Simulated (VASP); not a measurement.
# KCl (P6_3/mmc) in VASP: notebook

KCl is run at these levels: LDA, PBE, PBEsol; tasks: single point.

All numbers are computed with VASP 6.6.1; they aren't measurements. Logs are shortened: lines on timing, memory, paths and dates and some standing lists are left out, and cuts for length are marked.

## Step 1: The cell of the first run

The structure is hexagonal, space group P6_3/mmc (No. 194). Conventional cell: a = 4.340 Å, b = 4.340 Å, c = 7.636 Å, α = 90.00°, β = 90.00°, γ = 120.00°. Within 4.1 Å of K (site symmetry -3m) lie 6 Cl at 3.15 Å and 2 K at 3.82 Å. Within 4.1 Å of Cl (site symmetry -6m2) lie 6 K at 3.15 Å.

## Step 2: Single point, LDA

Input file INCAR:

```
PREC     = Accurate       # precision mode
ENCUT    = 500            # plane-wave cutoff, eV
EDIFF    = 1E-6           # SCF threshold, eV
ISMEAR   = 0              # smearing method
SIGMA    = 0.01           # smearing width, eV
LREAL    = F              # projectors in reciprocal space
LASPH    = T              # aspherical terms in the spheres
NELM     = 120            # most SCF steps
ALGO     = Normal         # electronic algorithm
ISIF     = 2              # what is computed and relaxed
LWAVE    = F              # write WAVECAR
LCHARG   = F              # write CHGCAR
GGA      = CA             # functional
NBANDS   = 24             # bands
GGA_COMPAT= F
```

Input file KPOINTS:

```
regular mesh
0
Gamma
  3 3 2
```

Input file POSCAR:

```
KCl
1.0
    4.3400788661      0.0000000000      0.0000000000
   -2.1700394331      3.7586185525      0.0000000000
    0.0000000000      0.0000000000      7.6359739997
K Cl
2 2
Direct
    0.0000000000      0.0000000000      0.0000000000
    0.0000000000      0.0000000000      0.5000000000
    0.3333333333      0.6666666667      0.2500000000
    0.6666666667      0.3333333333      0.7500000000
```

Potentials or basis: VASP PAW LDA potentials, release 64 (K_sv, Cl).

The run is started by

```sh
cat potpaw_LDA.64/K_sv/POTCAR potpaw_LDA.64/Cl/POTCAR > POTCAR
mpirun -np 1 vasp_std > vasp.out
```

OUTCAR:

```text
PREC = Accurate
   ENCUT = 500
   EDIFF = 1E-6
   ISMEAR = 0
   LREAL = F
   LASPH = T
   NELM = 120
   ISIF = 2
   GGA = CA

 ion  position               nearest neighbor table
   1  0.000  0.000  0.000-   3 3.15   4 3.15   4 3.15   3 3.15   4 3.15   3 3.15
   2  0.000  0.000  0.500-   3 3.15   4 3.15   4 3.15   3 3.15   4 3.15   3 3.15
   3  0.333  0.667  0.250-   1 3.15   2 3.15   1 3.15   2 3.15   1 3.15   2 3.15
   4  0.667  0.333  0.750-   1 3.15   2 3.15   1 3.15   2 3.15   1 3.15   2 3.15

  LATTYP: Found a hexagonal cell.
 ALAT       =     4.3400788661
 C/A-ratio  =     1.7594090419

  Lattice vectors:

 A1 = (   4.3400788661,   0.0000000000,   0.0000000000)
 A2 = (  -2.1700394331,   3.7586185525,   0.0000000000)
 A3 = (   0.0000000000,   0.0000000000,   7.6359739997)

Analysis of symmetry for initial positions (statically):
=====================================================================
 Subroutine PRICEL returns:
 Original cell was already a primitive cell.

 Routine SETGRP: Setting up the symmetry group for a
 hexagonal supercell.

 Subroutine GETGRP returns: Found 24 space group operations
 (whereof 12 operations were pure point group operations)
 out of a pool of 24 trial point group operations.

The static configuration has the point symmetry D_3d.
 The point group associated with its full space group is D_6h.

Analysis of symmetry for dynamics (positions and initial velocities):
=====================================================================
 Subroutine PRICEL returns:
 Original cell was already a primitive cell.

 Routine SETGRP: Setting up the symmetry group for a
 hexagonal supercell.

 Subroutine GETGRP returns: Found 24 space group operations
 (whereof 12 operations were pure point group operations)
 out of a pool of 24 trial point group operations.

The dynamic configuration has the point symmetry D_3d.
 The point group associated with its full space group is D_6h.

 Subroutine INISYM returns: Found 24 space group operations
 (whereof 12 operations are pure point group operations),
 and found     1 'primitive' translations

----------------------------------------------------------------------------------------

                                     Primitive cell

  volume of cell :     124.5634

  direct lattice vectors                    reciprocal lattice vectors
     4.340078866  0.000000000  0.000000000     0.230410560  0.133027599  0.000000000
    -2.170039433  3.758618553  0.000000000     0.000000000  0.266055197  0.000000000
     0.000000000  0.000000000  7.635974000     0.000000000  0.000000000  0.130959063

  length of vectors
     4.340078866  4.340078866  7.635974000     0.266055197  0.266055197  0.130959063

  position of ions in fractional coordinates (direct lattice)
     0.000000000  0.000000000  0.000000000
     0.000000000  0.000000000  0.500000000
     0.333333333  0.666666667  0.250000000
     0.666666667  0.333333333  0.750000000

  ion indices of the primitive-cell ions
   primitive index   ion index
                 1           1
                 2           2
                 3           3
                 4           4

----------------------------------------------------------------------------------------

 KPOINTS: regular mesh

Automatic generation of k-mesh.
 Grid dimensions read from file:
 generate k-points for:    3    3    2

 Generating k-lattice:

  Cartesian coordinates                     Fractional coordinates (reciprocal lattice)
     0.076803520  0.044342533  0.000000000     0.333333333 -0.000000000  0.000000000
     0.000000000  0.088685066  0.000000000     0.000000000  0.333333333  0.000000000
     0.000000000  0.000000000  0.065479531     0.000000000  0.000000000  0.500000000

  Length of vectors
     0.088685066  0.088685066  0.065479531

  Shift w.r.t. Gamma in fractional coordinates (k-lattice)
     0.000000000  0.000000000  0.000000000

 Subroutine IBZKPT returns following result:
 ===========================================

 Found      6 irreducible k-points:

 Following reciprocal coordinates:
            Coordinates               Weight
  0.000000  0.000000  0.000000      1.000000
  0.333333  0.000000  0.000000      6.000000
  0.333333  0.333333  0.000000      2.000000
  0.000000  0.000000  0.500000      1.000000
  0.333333  0.000000  0.500000      6.000000
  0.333333  0.333333  0.500000      2.000000
   k-points           NKPTS =      6   k-points in BZ     NKDIM =      6   number of bands    NBANDS=     24
   number of dos      NEDOS =    301   number of ions     NIONS =      4
   total plane-waves  NPLWV =  57344
   dimension x,y,z NGX =    32 NGY =   32 NGZ =   56
   dimension x,y,z NGXF=    64 NGYF=   64 NGZF=  112
   ions per type =               2   2
   NGX,Y,Z   is equivalent  to a cutoff of  12.26, 12.26, 12.19 a.u.
   NGXF,Y,Z  is equivalent  to a cutoff of  24.52, 24.52, 24.38 a.u.
 SYSTEM =  unknown system
   PREC   = accura    normal or accurate (medium, high low for compatibility)
   ISTART =      0    job   : 0-new  1-cont  2-samecut
   ICHARG =      2    charge: 1-file 2-atom 10-const
   ISPIN  =      1    spin polarized calculation?
   LNONCOLLINEAR =      F non collinear calculations
   LSORBIT =      F    spin-orbit coupling
   LASPH  =      T    aspherical Exc in radial PAW
   ENCUT  =  500.0 eV  36.75 Ry    6.06 a.u.   7.91  7.91 13.92*2*pi/ulx,y,z
   NELM   =    120;   NELMIN=  2; NELMDL= -5     # of ELM steps
   EDIFF  = 0.1E-05   stopping-criterion for ELM
   LREAL  =      F    real-space projection
   EDIFFG = 0.1E-04   stopping-criterion for IOM
   NSW    =      0    number of steps for IOM
   IBRION =     -1    ionic relax: 0-MD 1-quasi-New 2-CG
   NFREE  =      0    steps in history (QN), initial steepest desc. (CG)
   ISIF   =      2    stress and relaxation
   ISYM   =      2    0-nonsym 1-usesym 2-fastsym
   POTIM  = 0.5000    time-step for ionic-motion
   TEBEG  =    0.0;   TEEND  =   0.0 temperature during run
   PSTRESS=    0.0 pullay stress
   NELECT =      32.0000    total number of electrons
   NUPDOWN=      -1.0000    fix difference up-down
   EMIN   =  10.00;   EMAX   =-10.00  energy-range for DOS
   EFERMI =   0.00;   METHOD = LEGACY
   ISMEAR =     0;   SIGMA  =   0.01  broadening in eV -4-tet -1-fermi 0-gaus
   EFERMI_NEDOS =   21; number of points for ismear=-14 and -15
   IALGO  =     38    algorithm
   IMIX   =      4    mixing-type and parameters
     AMIX     =   0.40;   BMIX     =  1.00
     AMIX_MAG =   1.60;   BMIX_MAG =  1.00
  volume/ion in A,a.u.               =      31.14       210.15
  Fermi-wavevector in a.u.,A,eV,Ry     =   1.040706  1.966649 14.736048  1.083069
  Thomas-Fermi vector in A             =   2.175294
   LORBIT       =      0    0 simple, 1 ext, 2 COOP (PROOUT), +10 PAW based schemes
   GGA     = CA    functional components
   LHFCALC =     F    Hartree Fock is set to
   AEXX    =    0.0000 exact exchange contribution
   IVDW    =     0    specifies the selected vdW correction
   LEPSILON=     F    determine dielectric tensor
   LRPA    =     F    only Hartree local field effects (RPA)
 non-spin polarized calculation
 Gauss-broadening in eV      SIGMA  =   0.01
  energy-cutoff  :      500.00
  volume of cell :      124.56
 maximum number of plane-waves:      3198
 NGX is ok and might be reduce to    32
   NGX = 15   NGY = 15   NGZ = 27

 number of electron      31.9999998 magnetization

 Free energy of the ion-electron system (eV)
  ---------------------------------------------------
  ext. energy  EPLUGINS =         0.00000000
  ---------------------------------------------------
  free energy    TOTEN  =       -14.62322570 eV

  energy without entropy =      -14.62322570  energy(sigma->0) =      -14.62322570

 E-fermi :  -1.9432     XC(G=0):  -8.1073

 val. band max:       -2.0059603395   @ k =   0.0000   0.0000   0.0000
 cond. band min:       2.6764841451   @ k =   0.0000   0.0000   0.0000
 fundamental gap:      4.6824444845
 Fermi energy:        -1.9431740596

 k-point     1 :       0.0000    0.0000    0.0000
  band No.  band energies     occupation
      1     -29.0115      2.00000
      2     -28.9882      2.00000
      3     -14.3550      2.00000
      4     -14.0887      2.00000
      5     -12.7093      2.00000
      6     -12.7093      2.00000
[... 16 lines left out ...]
     23       6.5459      0.00000
     24       6.5459      0.00000

 k-point     2 :       0.3333    0.0000    0.0000
  band No.  band energies     occupation
      1     -29.0033      2.00000
      2     -28.9814      2.00000
      3     -14.2476      2.00000
      4     -14.0844      2.00000
      5     -12.7919      2.00000
      6     -12.7839      2.00000
[... 16 lines left out ...]
     23       7.6878      0.00000
     24       7.7068      0.00000

 k-point     3 :       0.3333    0.3333    0.0000
  band No.  band energies     occupation
      1     -28.9993      2.00000
      2     -28.9780      2.00000
      3     -14.1335      2.00000
      4     -14.1335      2.00000
      5     -12.9159      2.00000
      6     -12.7725      2.00000
[... 16 lines left out ...]
     23       7.7226      0.00000
     24       7.7226      0.00000

 k-point     4 :       0.0000    0.0000    0.5000
  band No.  band energies     occupation
      1     -28.9999      2.00000
      2     -28.9999      2.00000
      3     -14.2264      2.00000
      4     -14.2264      2.00000
      5     -12.6898      2.00000
      6     -12.6898      2.00000
[... 16 lines left out ...]
     23       6.8403      0.00000
     24       6.8403      0.00000

 k-point     5 :       0.3333    0.0000    0.5000
  band No.  band energies     occupation
      1     -28.9924      2.00000
      2     -28.9924      2.00000
      3     -14.1655      2.00000
      4     -14.1655      2.00000
      5     -12.7877      2.00000
      6     -12.7877      2.00000
[... 16 lines left out ...]
     23       7.7256      0.00000
     24       7.7256      0.00000

 k-point     6 :       0.3333    0.3333    0.5000
  band No.  band energies     occupation
      1     -28.9886      2.00000
      2     -28.9886      2.00000
      3     -14.1308      2.00000
      4     -14.1308      2.00000
      5     -12.8028      2.00000
      6     -12.8028      2.00000
[... 16 lines left out ...]
     23       7.6484      0.00000
     24       7.7870      0.00000

------------------------ aborting loop because EDIFF is reached ----------------------------------------

  FORCE on cell =-STRESS in cart. coord.  units (eV):
  Direction    XX          YY          ZZ          XY          YZ          ZX
  --------------------------------------------------------------------------------------
  -------------------------------------------------------------------------------------
  Total       -1.3944655     -1.3944655     -1.5719360      0.0000000      0.0000000      0.0000000
  in kB      -17.9361005    -17.9361005    -20.2187887      0.0000000      0.0000000      0.0000000
  external PRESSURE =     -18.6969966 kB  Pullay stress =       0.0000000 kB

 VOLUME and BASIS-vectors are now :
 -----------------------------------------------------------------------------
  energy-cutoff  :      500.00
  volume of cell :      124.56
      direct lattice vectors                 reciprocal lattice vectors
     4.340078866  0.000000000  0.000000000     0.230410560  0.133027599  0.000000000
    -2.170039433  3.758618553  0.000000000     0.000000000  0.266055197  0.000000000
     0.000000000  0.000000000  7.635974000     0.000000000  0.000000000  0.130959063

 POSITION                                       TOTAL-FORCE (eV/Angst)
 -----------------------------------------------------------------------------------
      0.00000      0.00000      0.00000        -0.000000      0.000000     -0.000000
      0.00000      0.00000      3.81799        -0.000000      0.000000     -0.000000
     -0.00000      2.50575      1.90899        -0.000000      0.000000      0.000000
      2.17004      1.25287      5.72698         0.000000     -0.000000     -0.000000
 -----------------------------------------------------------------------------------
    total drift:                                0.000000     -0.000000      0.000000

  FREE ENERGIE OF THE ION-ELECTRON SYSTEM (eV)
  ---------------------------------------------------
  free  energy   TOTEN  =       -14.6232256975 eV

  energy  without entropy=      -14.6232256975  energy(sigma->0) =      -14.62322570
```

Run time: 15 s. Hardware: 1 thread of AMD EPYC 7R43 (Zen 3), shared host; peak memory 0.15 GiB.

Results:

| Item | Value |
| --- | --- |
| Free energy | -14.6232 eV |
| Pressure | -1.9 GPa |
| Band gap on the k mesh | 4.68 eV |

Stress tensor (GPa, compression positive):
```
-1.79  0.00  0.00
 0.00 -1.79  0.00
 0.00  0.00 -2.02
```

Levels at points of the mesh, in eV from the valence-band top:
| k point | band 13 | band 14 | band 15 | band 16 | band 17 | band 18 | band 19 | band 20 |
| --- | --- | --- | --- | --- | --- | --- | --- | --- |
| (0.00, 0.00, 0.00) | -0.29 | -0.16 | 0.00 | 0.00 | 4.68 | 7.00 | 7.17 | 8.22 |
| (0.00, 0.00, 0.50) | -0.15 | -0.15 | -0.15 | -0.15 | 5.91 | 5.91 | 7.64 | 7.64 |

Caveat: the k points lie up to 0.56 Å⁻¹ apart.

## Step 3: Single point, PBE

Input file INCAR:

```
ALGO     = Normal         # electronic algorithm
EDIFF    = 1E-6           # SCF threshold, eV
ENCUT    = 500            # plane-wave cutoff, eV
GGA      = PE             # functional
GGA_COMPAT= F            
ISIF     = 2              # what is computed and relaxed
ISMEAR   = 0              # smearing method
LASPH    = T              # aspherical terms in the spheres
LCHARG   = F              # write CHGCAR
LREAL    = F              # projectors in reciprocal space
LWAVE    = F              # write WAVECAR
NBANDS   = 24             # bands
NELM     = 120            # most SCF steps
PREC     = Accurate       # precision mode
SIGMA    = 0.01           # smearing width, eV
```

Input file KPOINTS:

```
k-points
0
Gamma
  3 3 2
```

POSCAR is that of step 2.

Potentials or basis: VASP PAW PBE potentials, release 64 (K_sv, Cl).

The run is started by

```sh
cat potpaw_PBE.64/K_sv/POTCAR potpaw_PBE.64/Cl/POTCAR > POTCAR
mpirun -np 1 vasp_std > vasp.out
```

OUTCAR:

```text
EDIFF = 1E-6
   ENCUT = 500
   GGA = PE
   ISIF = 2
   ISMEAR = 0
   LASPH = T
   LREAL = F
   NELM = 120
   PREC = Accurate

 ion  position               nearest neighbor table
   1  0.000  0.000  0.000-   3 3.15   4 3.15   4 3.15   3 3.15   4 3.15   3 3.15
   2  0.000  0.000  0.500-   3 3.15   4 3.15   4 3.15   3 3.15   4 3.15   3 3.15
   3  0.333  0.667  0.250-   1 3.15   2 3.15   1 3.15   2 3.15   1 3.15   2 3.15
[... 346 lines left out ...]
  Direction    XX          YY          ZZ          XY          YZ          ZX
  --------------------------------------------------------------------------------------
  -------------------------------------------------------------------------------------
  Total        0.6381157      0.6381157      0.6428460     -0.0000000      0.0000000     -0.0000000
  in kB        8.2076665      8.2076665      8.2685088     -0.0000000      0.0000000     -0.0000000
  external PRESSURE =       8.2279473 kB  Pullay stress =       0.0000000 kB

 VOLUME and BASIS-vectors are now :
 -----------------------------------------------------------------------------
  energy-cutoff  :      500.00
  volume of cell :      124.56
      direct lattice vectors                 reciprocal lattice vectors
     4.340078866  0.000000000  0.000000000     0.230410560  0.133027599  0.000000000
    -2.170039433  3.758618553  0.000000000     0.000000000  0.266055197  0.000000000
     0.000000000  0.000000000  7.635974000     0.000000000  0.000000000  0.130959063

 POSITION                                       TOTAL-FORCE (eV/Angst)
 -----------------------------------------------------------------------------------
      0.00000      0.00000      0.00000        -0.000000     -0.000000      0.000000
      0.00000      0.00000      3.81799        -0.000000     -0.000000      0.000000
     -0.00000      2.50575      1.90899        -0.000000      0.000000     -0.000000
      2.17004      1.25287      5.72698         0.000000     -0.000000      0.000000
 -----------------------------------------------------------------------------------
    total drift:                                0.000000     -0.000000      0.000000

  FREE ENERGIE OF THE ION-ELECTRON SYSTEM (eV)
  ---------------------------------------------------
  free  energy   TOTEN  =       -13.4883383592 eV

  energy  without entropy=      -13.4883383592  energy(sigma->0) =      -13.48833836
```

OSZICAR:

```text
N       E                     dE             d eps       ncg     rms          rms(c)
DAV:   1     0.234122973715E+03    0.23412E+03   -0.14171E+04   288   0.115E+03
DAV:   2     0.316189751466E+01   -0.23096E+03   -0.22236E+03   384   0.306E+02
DAV:   3    -0.137221246931E+02   -0.16884E+02   -0.16821E+02   480   0.708E+01
DAV:   4    -0.140762164557E+02   -0.35409E+00   -0.35349E+00   408   0.103E+01
DAV:   5    -0.140901034209E+02   -0.13887E-01   -0.13886E-01   432   0.153E+00    0.472E+00
DAV:   6    -0.134941265709E+02    0.59598E+00   -0.11015E+00   344   0.415E+00    0.383E+00
DAV:   7    -0.134594588035E+02    0.34668E-01   -0.30250E-01   344   0.233E+00    0.240E+00
DAV:   8    -0.134866403124E+02   -0.27182E-01   -0.62538E-02   384   0.137E+00    0.445E-01
DAV:   9    -0.134864828356E+02    0.15748E-03   -0.63646E-03   376   0.361E-01    0.133E-01
DAV:  10    -0.134882894408E+02   -0.18066E-02   -0.19736E-03   312   0.258E-01    0.252E-02
DAV:  11    -0.134883233316E+02   -0.33891E-04   -0.69371E-05   456   0.378E-02    0.981E-03
DAV:  12    -0.134883388596E+02   -0.15528E-04   -0.22430E-05   312   0.239E-02    0.923E-03
DAV:  13    -0.134883383592E+02    0.50037E-06   -0.19743E-06   328   0.813E-03
   1 F= -.13488338E+02 E0= -.13488338E+02  d E =-.261190E-70
```

stdout:

```text
POSCAR found type information on POSCAR K Cl
 POSCAR found :  2 types and       4 ions
 scaLAPACK will be used
 LDA part: xc-table for (Slater+PW92), standard interpolation
 POSCAR, INCAR and KPOINTS ok, starting setup
 FFT: planning ... GRIDC
 FFT: planning ... GRID_SOFT
 FFT: planning ... GRID
 WAVECAR not read
 entering main loop
```

Run time: 22 s. Hardware: 1 thread of AMD EPYC 7R43 (Zen 3), shared host; peak memory 0.19 GiB.

What came out:

```yaml
Free_energy: -13.4883 eV
Pressure: 0.8 GPa
Band_gap_on_the_k_mesh: 5.12 eV
```

Caveat: the k points lie up to 0.56 Å⁻¹ apart.

(Part 1 of 2 ends here.)
